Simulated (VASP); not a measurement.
A run of VASP 6.6.1 is set up as follows.

INCAR

```
ALGO = Normal
EDIFF = 1E-6
ENCUT = 520
GGA = PS
ISIF = 2
ISMEAR = -1
LASPH = T
LCHARG = T
LELF = T
LREAL = F
LVHAR = T
LWAVE = F
NBANDS = 32
NELM = 60
PREC = Accurate
SIGMA = 0.03
```

The input KPOINTS:

```
k-points
0
Gamma
  6 6 6
```

Contents of POSCAR:

```
Bi2Se3
1.0
    1.9103796366      1.0217282372      9.4963178004
   -2.2326189570      1.0838732160      9.5584627793
   -0.1073005297     -2.5351413033      9.5812094203
Bi Se
2 3
Direct
    0.4008000000      0.4008000000      0.4008000000
    0.5992000000      0.5992000000      0.5992000000
    0.0000000000      0.0000000000      0.0000000000
    0.2117000000      0.2117000000      0.2117000000
    0.7883000000      0.7883000000      0.7883000000
```

Potentials or basis: VASP PAW PBE potentials, release 64 (Bi_d, Se).

Command:

```console
$ cat potpaw_PBE.64/Bi_d/POTCAR potpaw_PBE.64/Se/POTCAR > POTCAR
$ mpirun -np 1 vasp_std > vasp.out
```

What does it give for the pressure?

-0.2 GPa.

Estimate the band gap on the k mesh.

0.12 eV.

Estimate the largest force.

0.293 eV/Å.

Forces on the atoms (eV/Å):
```
Bi  -0.050 -0.103 -0.183
Bi   0.050  0.103  0.183
Se   0.000  0.000  0.000
Se  -0.116 -0.248 -0.105
Se   0.116  0.248  0.105
```

Caveat: the cell differs from its parent crystal (equal xy, yz and zx shear strains of -3 %); the PAW data sets were made with another functional, which shifts forces and pressure a little; spin-orbit coupling is left out, which moves the levels of the heavy elements. A k mesh can miss the band edges.

Time and hardware: the PBEsol single point behind this (5 atoms in its input) took 27 min on one MPI rank of Intel Xeon 6975P-C (Granite Rapids). The host was shared, so the time is rough.
